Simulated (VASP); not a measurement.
# W9Se19 in VASP: notebook

The runs below take W9Se19 through single point, with PBE.

All numbers are computed with VASP 6.6.1; they aren't measurements. Logs are shortened: lines on timing, memory, paths and dates and some standing lists are left out, and cuts for length are marked.

### 1 The cell of the first run

The cell holds a slab with vacuum, 28 atoms: a = 9.960 Å, b = 9.960 Å, c = 16.150 Å, α = 90.00°, β = 90.00°, γ = 120.00°.

### 2 Single point, PBE

INCAR reads:

```
ALGO     = Normal         # electronic algorithm
EDIFF    = 1E-6           # SCF threshold, eV
ENCUT    = 400            # plane-wave cutoff, eV
GGA      = PE             # functional
GGA_COMPAT= F            
ISIF     = 2              # what is computed and relaxed
ISMEAR   = 0              # smearing method
LASPH    = T              # aspherical terms in the spheres
LCHARG   = T              # write CHGCAR
LELF     = T              # ELF
LREAL    = F              # projectors in reciprocal space
LVHAR    = T            
LWAVE    = F              # write WAVECAR
NBANDS   = 140            # bands
NELM     = 120            # most SCF steps
NELMDL   = -8           
PREC     = Accurate       # precision mode
SIGMA    = 0.05           # smearing width, eV
```

KPOINTS reads:

```
k-points
0
Gamma
  1 1 1
```

POSCAR reads:

```
W9Se19
1.0
    9.9600000000      0.0000000000      0.0000000000
   -4.9800000000      8.6256130000      0.0000000000
    0.0000000000      0.0000000000     16.1500000000
W Se
9 19
Direct
    0.0007937419     -0.0053960560      0.1579234920
    0.0066688231      0.3257258807      0.1579221869
    0.0066611493      0.6692491875      0.1580884259
    0.3378176477     -0.0054287492      0.1579582757
    0.3378041366      0.3316332777      0.1579348900
    0.3343593230      0.6614965866      0.1585544405
    0.6709755040     -0.0019513077      0.1585221704
    0.6631530577      0.3257575468      0.1580489675
    0.6709805815      0.6614369236      0.1585784027
    0.2254688565      0.1069830795      0.2604103039
    0.2254957649      0.1069432545      0.0553733388
    0.2255743467      0.4395690242      0.2621156761
    0.2266425507      0.4410333584      0.0540886853
    0.2256598651      0.7745465957      0.2622328741
    0.2264512796      0.7739869590      0.0541233932
    0.5579225976      0.1067701076      0.2621995868
    0.5583935325      0.1059143963      0.0541084347
    0.5579005064      0.4395845066      0.2621824818
    0.5584301568      0.4409937115      0.0541611347
    0.5587704430      0.7736990893      0.2611526118
    0.5587819122      0.7736078899      0.0560547118
    0.8928492135      0.1067831645      0.2621047856
    0.8914334188      0.1057919651      0.0540683889
    0.8922428270      0.4400480680      0.2559111186
    0.8921213655      0.4403104566      0.0580761885
    0.8928442688      0.7745522249      0.2622012610
    0.8914481032      0.7739308593      0.0541646128
   -0.1069522735      0.4381909991      0.3970635600
```

Potentials or basis: VASP PAW PBE potentials, release 64 (W_sv, Se).

Command:

```
> cat potpaw_PBE.64/W_sv/POTCAR potpaw_PBE.64/Se/POTCAR > POTCAR
> mpirun -np 1 vasp_gam > vasp.out
```

OUTCAR:

```text
EDIFF = 1E-6
   ENCUT = 400
   GGA = PE
   ISIF = 2
   ISMEAR = 0
   LASPH = T
   LREAL = F
   NELM = 120
   NELMDL = -8
   PREC = Accurate

 ion  position               nearest neighbor table
   1  0.001  0.995  0.158-  27 2.54  23 2.54  22 2.54  26 2.54  10 2.55  11 2.55   2 3.27   3 3.27
                             9 3.30   7 3.30   5 3.36   4 3.36
   2  0.007  0.326  0.158-  24 2.53  12 2.53  22 2.53  23 2.53  13 2.53  25 2.55   5 3.27   1 3.27
                             7 3.30   6 3.30   3 3.42   8 3.42
   3  0.007  0.669  0.158-  14 2.53  26 2.53  24 2.53  15 2.53  27 2.53  25 2.55   4 3.27   1 3.27
                             6 3.30   9 3.31   8 3.42   2 3.42
   4  0.338  0.995  0.158-  15 2.54  17 2.54  14 2.54  16 2.54  10 2.55  11 2.55   3 3.27   8 3.27
                             6 3.30   7 3.30   1 3.36   5 3.36
   5  0.338  0.332  0.158-  19 2.54  13 2.54  12 2.54  18 2.54  10 2.55  11 2.55   2 3.27   8 3.27
                             9 3.30   6 3.30   1 3.36   4 3.36
   6  0.334  0.661  0.159-  15 2.54  12 2.54  14 2.54  13 2.54  21 2.55  20 2.55   4 3.30   5 3.30
                             3 3.30   2 3.30   7 3.35   9 3.35
   7  0.671  0.998  0.159-  17 2.54  22 2.54  23 2.54  16 2.54  21 2.55  20 2.55   4 3.30   1 3.30
                             8 3.30   2 3.30   6 3.35   9 3.35
   8  0.663  0.326  0.158-  16 2.53  18 2.53  24 2.53  17 2.53  19 2.53  25 2.55   4 3.27   5 3.27
                             7 3.30   9 3.31   3 3.42   2 3.42
   9  0.671  0.661  0.159-  19 2.54  27 2.54  18 2.54  26 2.54  21 2.55  20 2.55   1 3.30   5 3.30
                             8 3.31   3 3.31   7 3.35   6 3.35
  10  0.225  0.107  0.260-   5 2.55   1 2.55   4 2.55
  11  0.225  0.107  0.055-   1 2.55   5 2.55   4 2.55
  12  0.226  0.440  0.262-   2 2.53   5 2.54   6 2.54
  13  0.227  0.441  0.054-   2 2.53   5 2.54   6 2.54
  14  0.226  0.775  0.262-   3 2.53   4 2.54   6 2.54
  15  0.226  0.774  0.054-   3 2.53   4 2.54   6 2.54
  16  0.558  0.107  0.262-   8 2.53   4 2.54   7 2.54
  17  0.558  0.106  0.054-   8 2.53   4 2.54   7 2.54
  18  0.558  0.440  0.262-   8 2.53   5 2.54   9 2.54
  19  0.558  0.441  0.054-   8 2.53   5 2.54   9 2.54
  20  0.559  0.774  0.261-   7 2.55   6 2.55   9 2.55
  21  0.559  0.774  0.056-   7 2.55   9 2.55   6 2.55
  22  0.893  0.107  0.262-   2 2.53   1 2.54   7 2.54
  23  0.891  0.106  0.054-   2 2.53   1 2.54   7 2.54
  24  0.892  0.440  0.256-  28 2.28   2 2.53   8 2.53   3 2.53
  25  0.892  0.440  0.058-   2 2.55   8 2.55   3 2.55
  26  0.893  0.775  0.262-   3 2.53   1 2.54   9 2.54
  27  0.891  0.774  0.054-   3 2.53   1 2.54   9 2.54
  28  0.893  0.438  0.397-  24 2.28

  LATTYP: Found a hexagonal cell.
 ALAT       =     9.9600000000
 C/A-ratio  =     1.6214859438

  Lattice vectors:

 A1 = (   9.9600000000,   0.0000000000,   0.0000000000)
 A2 = (  -4.9800000000,   8.6256130000,   0.0000000000)
 A3 = (   0.0000000000,   0.0000000000,  16.1500000000)

Analysis of symmetry for initial positions (statically):
=====================================================================
 Subroutine PRICEL returns:
 Original cell was already a primitive cell.

 Routine SETGRP: Setting up the symmetry group for a
 hexagonal supercell.

 Subroutine GETGRP returns: Found  1 space group operations
 (whereof  1 operations were pure point group operations)
 out of a pool of 24 trial point group operations.

The static configuration has the point symmetry C_1 .

Analysis of symmetry for dynamics (positions and initial velocities):
=====================================================================
 Subroutine PRICEL returns:
 Original cell was already a primitive cell.

 Routine SETGRP: Setting up the symmetry group for a
 hexagonal supercell.

 Subroutine GETGRP returns: Found  1 space group operations
 (whereof  1 operations were pure point group operations)
 out of a pool of 24 trial point group operations.

The dynamic configuration has the point symmetry C_1 .

 Subroutine INISYM returns: Found  1 space group operations
 (whereof  1 operations are pure point group operations),
 and found     1 'primitive' translations

----------------------------------------------------------------------------------------

                                     Primitive cell

  volume of cell :    1387.4644

  direct lattice vectors                    reciprocal lattice vectors
     9.960000000  0.000000000  0.000000000     0.100401606  0.057966895  0.000000000
    -4.980000000  8.625613000  0.000000000     0.000000000  0.115933789  0.000000000
     0.000000000  0.000000000 16.150000000     0.000000000  0.000000000  0.061919505

  length of vectors
     9.960000000  9.959999981 16.150000000     0.115933789  0.115933789  0.061919505

  position of ions in fractional coordinates (direct lattice)
     0.000793742  0.994603944  0.157923492
     0.006668823  0.325725881  0.157922187
     0.006661149  0.669249188  0.158088426
     0.337817648  0.994571251  0.157958276
     0.337804137  0.331633278  0.157934890
     0.334359323  0.661496587  0.158554440
[... 20 lines left out ...]
     0.891448103  0.773930859  0.054164613
     0.893047727  0.438190999  0.397063560

  ion indices of the primitive-cell ions
   primitive index   ion index
                 1           1
                 2           2
                 3           3
                 4           4
                 5           5
                 6           6
[... 20 lines left out ...]
                27          27
                28          28

----------------------------------------------------------------------------------------

 KPOINTS: k-points

Automatic generation of k-mesh.
 Grid dimensions read from file:
 generate k-points for:    1    1    1

 Generating k-lattice:

  Cartesian coordinates                     Fractional coordinates (reciprocal lattice)
     0.100401606  0.057966895  0.000000000     1.000000000  0.000000000  0.000000000
     0.000000000  0.115933789  0.000000000     0.000000000  1.000000000  0.000000000
     0.000000000  0.000000000  0.061919505     0.000000000  0.000000000  1.000000000

  Length of vectors
     0.115933789  0.115933789  0.061919505

  Shift w.r.t. Gamma in fractional coordinates (k-lattice)
     0.000000000  0.000000000  0.000000000

 Subroutine IBZKPT returns following result:
 ===========================================

 Found      1 irreducible k-points:

 Following reciprocal coordinates:
            Coordinates               Weight
  0.000000  0.000000  0.000000      1.000000
   k-points           NKPTS =      1   k-points in BZ     NKDIM =      1   number of bands    NBANDS=    140
   number of dos      NEDOS =    301   number of ions     NIONS =     28
   total plane-waves  NPLWV = 529200
   dimension x,y,z NGX =    70 NGY =   70 NGZ =  108
   dimension x,y,z NGXF=   140 NGYF=  140 NGZF=  216
   ions per type =               9  19
   NGX,Y,Z   is equivalent  to a cutoff of  11.68, 11.68, 11.12 a.u.
   NGXF,Y,Z  is equivalent  to a cutoff of  23.37, 23.37, 22.23 a.u.
 SYSTEM =  unknown system
   PREC   = accura    normal or accurate (medium, high low for compatibility)
   ISTART =      0    job   : 0-new  1-cont  2-samecut
   ICHARG =      2    charge: 1-file 2-atom 10-const
   ISPIN  =      1    spin polarized calculation?
   LNONCOLLINEAR =      F non collinear calculations
   LSORBIT =      F    spin-orbit coupling
   LASPH  =      T    aspherical Exc in radial PAW
   ENCUT  =  400.0 eV  29.40 Ry    5.42 a.u.  16.24 16.24 26.34*2*pi/ulx,y,z
   NELM   =    120;   NELMIN=  2; NELMDL= -8     # of ELM steps
   EDIFF  = 0.1E-05   stopping-criterion for ELM
   LREAL  =      F    real-space projection
   EDIFFG = 0.1E-04   stopping-criterion for IOM
   NSW    =      0    number of steps for IOM
   IBRION =     -1    ionic relax: 0-MD 1-quasi-New 2-CG
   NFREE  =      0    steps in history (QN), initial steepest desc. (CG)
   ISIF   =      2    stress and relaxation
   ISYM   =      2    0-nonsym 1-usesym 2-fastsym
   POTIM  = 0.5000    time-step for ionic-motion
   TEBEG  =    0.0;   TEEND  =   0.0 temperature during run
   PSTRESS=    0.0 pullay stress
   NELECT =     240.0000    total number of electrons
   NUPDOWN=      -1.0000    fix difference up-down
   EMIN   =  10.00;   EMAX   =-10.00  energy-range for DOS
   EFERMI =   0.00;   METHOD = LEGACY
   ISMEAR =     0;   SIGMA  =   0.05  broadening in eV -4-tet -1-fermi 0-gaus
   EFERMI_NEDOS =   21; number of points for ismear=-14 and -15
   IALGO  =     38    algorithm
   IMIX   =      4    mixing-type and parameters
     AMIX     =   0.40;   BMIX     =  1.00
     AMIX_MAG =   1.60;   BMIX_MAG =  1.00
  volume/ion in A,a.u.               =      49.55       334.40
  Fermi-wavevector in a.u.,A,eV,Ry     =   0.912161  1.723734 11.320550  0.832037
  Thomas-Fermi vector in A             =   2.036524
   LORBIT       =      0    0 simple, 1 ext, 2 COOP (PROOUT), +10 PAW based schemes
   GGA     = PE    functional components
   LHFCALC =     F    Hartree Fock is set to
   AEXX    =    0.0000 exact exchange contribution
   IVDW    =     0    specifies the selected vdW correction
   LEPSILON=     F    determine dielectric tensor
   LRPA    =     F    only Hartree local field effects (RPA)
 non-spin polarized calculation
 Gauss-broadening in eV      SIGMA  =   0.05
  energy-cutoff  :      400.00
  volume of cell :     1387.46
 maximum number of plane-waves:     12603
 NGX is ok and might be reduce to    70
   NGX = 33   NGY = 33   NGZ = 53

 number of electron     239.9999992 magnetization

 Free energy of the ion-electron system (eV)
  ---------------------------------------------------
  ext. energy  EPLUGINS =         0.00000000
  ---------------------------------------------------
  free energy    TOTEN  =      -196.46810776 eV

  energy without entropy =     -196.46810776  energy(sigma->0) =     -196.46810776

 E-fermi :  -0.2387     XC(G=0):  -5.1338

 val. band max:       -0.6167884673   @ k =   0.0000   0.0000   0.0000
 cond. band min:       0.7793527247   @ k =   0.0000   0.0000   0.0000
 fundamental gap:      1.3961411920
 Fermi energy:        -0.2386751241

 k-point     1 :       0.0000    0.0000    0.0000
  band No.  band energies     occupation
      1     -74.7137      2.00000
      2     -74.7092      2.00000
      3     -74.7085      2.00000
      4     -74.7079      2.00000
      5     -74.7068      2.00000
      6     -74.7058      2.00000
[... 124 lines left out ...]
    131       1.5952      0.00000
    132       1.5959      0.00000
 [bands above 132 left out]

------------------------ aborting loop because EDIFF is reached ----------------------------------------

  FORCE on cell =-STRESS in cart. coord.  units (eV):
  Direction    XX          YY          ZZ          XY          YZ          ZX
  --------------------------------------------------------------------------------------
  -------------------------------------------------------------------------------------
  Total        5.5575586      5.5532515      1.1922000     -0.0037588      0.0269820     -0.0357676
  in kB        6.4176023      6.4126287      1.3766955     -0.0043405      0.0311575     -0.0413028
  external PRESSURE =       4.7356422 kB  Pullay stress =       0.0000000 kB

 VOLUME and BASIS-vectors are now :
 -----------------------------------------------------------------------------
  energy-cutoff  :      400.00
  volume of cell :     1387.46
      direct lattice vectors                 reciprocal lattice vectors
     9.960000000  0.000000000  0.000000000     0.100401606  0.057966895  0.000000000
    -4.980000000  8.625613000  0.000000000     0.000000000  0.115933789  0.000000000
     0.000000000  0.000000000 16.150000000     0.000000000  0.000000000  0.061919505

 POSITION                                       TOTAL-FORCE (eV/Angst)
 -----------------------------------------------------------------------------------
     -4.94522      8.57907      2.55046         0.000689     -0.002576      0.002884
     -1.55569      2.80959      2.55044        -0.003293      0.000463      0.000570
     -3.26652      5.77268      2.55313        -0.002573     -0.002062      0.004645
     -1.58830      8.57879      2.55103        -0.004089      0.004727      0.000813
      1.71300      2.86054      2.55065         0.001896      0.002774      0.002212
      0.03597      5.70581      2.56065         0.006178     -0.008104     -0.001696
[... 20 lines left out ...]
      5.02465      6.67563      0.87476        -0.002275      0.000840     -0.047405
      6.71256      3.77967      6.41258        -0.011166      0.010277      0.036471
 -----------------------------------------------------------------------------------
    total drift:                               -0.000351      0.000696      0.002356

  FREE ENERGIE OF THE ION-ELECTRON SYSTEM (eV)
  ---------------------------------------------------
  free  energy   TOTEN  =      -196.4681077615 eV

  energy  without entropy=     -196.4681077615  energy(sigma->0) =     -196.46810776
```

Wall time 5.7 min (1 thread of Intel Xeon 6975P-C (Granite Rapids), shared host); peak memory 0.95 GiB.

What came out:

| Property | Result |
| --- | --- |
| Free energy | -196.4681 eV |
| Largest force | 0.050 eV/Å |

Forces in eV/Å, atoms in the order of the input:
```
W    0.001 -0.003  0.003
W   -0.003  0.000  0.001
W   -0.003 -0.002  0.005
W   -0.004  0.005  0.001
W    0.002  0.003  0.002
W    0.006 -0.008 -0.002
W    0.004  0.000  0.001
W   -0.001  0.000  0.003
W    0.003  0.000  0.003
Se   0.001 -0.002  0.043
Se   0.001 -0.001 -0.044
Se   0.004  0.001  0.049
Se   0.000  0.003 -0.047
Se   0.002 -0.002  0.045
Se   0.002  0.002 -0.045
Se   0.000 -0.001  0.044
Se   0.001 -0.001 -0.045
Se  -0.001  0.002  0.046
Se   0.001  0.001 -0.049
Se   0.002 -0.003  0.044
Se  -0.001  0.001 -0.044
Se   0.001  0.000  0.050
Se  -0.002 -0.003 -0.048
Se  -0.002  0.001 -0.006
Se   0.002 -0.001 -0.045
Se  -0.002 -0.003  0.044
Se  -0.002  0.001 -0.047
Se  -0.011  0.010  0.036
```

Caveat: the k points lie up to 0.73 Å⁻¹ apart; spin-orbit coupling is left out, which moves the levels of the heavy elements.

### 3 Single point, PBE

INCAR reads:

```
PREC = Accurate ; ENCUT = 400
EDIFF = 1E-6 ; ISMEAR = 0
SIGMA = 0.05 ; LREAL = False
LASPH = True ; NELM = 120
ALGO = Normal ; ISIF = 2
LWAVE = False ; LCHARG = False
GGA = PE ; NBANDS = 140
GGA_COMPAT = False ; NELMDL = -8
```

KPOINTS reads:

```
Automatic mesh
0
Gamma
  1 1 1
```

POSCAR reads:

```
W9Se19
1.0
    9.9600000000      0.0000000000      0.0000000000
   -4.9800000000      8.6256130000      0.0000000000
    0.0000000000      0.0000000000     16.1500000000
W Se
9 19
Direct
    0.0007937559     -0.0053960223      0.1579234675
    0.0066688414      0.3257258354      0.1579221672
    0.0066611694      0.6692492464      0.1580884211
    0.3378176703     -0.0054287156      0.1579582663
    0.3378040706      0.3316332416      0.1579348607
    0.3343593632      0.6614966380      0.1585544272
    0.6709755640     -0.0019512816      0.1585221672
    0.6631530978      0.3257576012      0.1580489783
    0.6709806146      0.6614369321      0.1585783901
    0.2254688698      0.1069831211      0.2604102786
    0.2254957163      0.1069432399      0.0553733127
    0.2255743548      0.4395689906      0.2621156656
    0.2266425788      0.4410333503      0.0540886687
    0.2256598333      0.7745465743      0.2622328793
    0.2264513123      0.7739869619      0.0541234056
    0.5579226256      0.1067701507      0.2621995666
    0.5583935671      0.1059144434      0.0541084211
    0.5579004958      0.4395845258      0.2621824768
    0.5584301838      0.4409937010      0.0541611146
    0.5587704327      0.7736990983      0.2611526316
    0.5587819412      0.7736078584      0.0560547368
    0.8928491982      0.1067831353      0.2621047678
    0.8914334585      0.1057920173      0.0540683591
    0.8922427896      0.4400480291      0.2559111455
    0.8921214162      0.4403105031      0.0580761610
    0.8928443002      0.7745522550      0.2622012384
    0.8914480555      0.7739308499      0.0541645820
   -0.1069522904      0.4381910016      0.3970635294
```

Potentials or basis: VASP PAW PBE potentials, release 64 (W_sv, Se).

Command:

```
> cat potpaw_PBE.64/W_sv/POTCAR potpaw_PBE.64/Se/POTCAR > POTCAR
> mpirun -np 1 vasp_gam > vasp.out
```

Wall time 5.7 min (1 thread of Intel Xeon 6975P-C (Granite Rapids), shared host); peak memory 0.95 GiB.

Results (log left out):

```
Free energy   : -196.4681 eV
Largest force : 0.050 eV/Å
```

Forces on the atoms (eV/Å):
```
W    0.001 -0.003  0.003
W   -0.003  0.000  0.001
W   -0.003 -0.002  0.005
W   -0.004  0.005  0.001
W    0.002  0.003  0.002
W    0.006 -0.008 -0.002
W    0.004  0.000  0.001
W   -0.001  0.000  0.003
W    0.003  0.000  0.003
Se   0.001 -0.002  0.043
Se   0.001 -0.001 -0.044
Se   0.004  0.001  0.049
Se   0.000  0.003 -0.047
Se   0.002 -0.002  0.045
Se   0.002  0.002 -0.045
Se   0.000 -0.001  0.044
Se   0.001 -0.001 -0.045
Se  -0.001  0.002  0.046
Se   0.001  0.001 -0.049
Se   0.002 -0.003  0.044
Se  -0.001  0.001 -0.044
Se   0.001  0.000  0.050
Se  -0.002 -0.003 -0.048
Se  -0.002  0.001 -0.006
Se   0.002 -0.001 -0.045
Se  -0.002 -0.003  0.044
Se  -0.002  0.001 -0.047
Se  -0.011  0.010  0.036
```

Levels at points of the mesh, in eV from the Fermi level:
```csv
k point,band 116,band 117,band 118,band 119,band 120,band 121,band 122,band 123,band 124,band 125
"(0.00, 0.00, 0.00)",-0.85,-0.71,-0.71,-0.38,-0.38,1.02,1.02,1.12,1.60,1.60
```

Caveat: the k points lie up to 0.73 Å⁻¹ apart; spin-orbit coupling is left out, which moves the levels of the heavy elements.
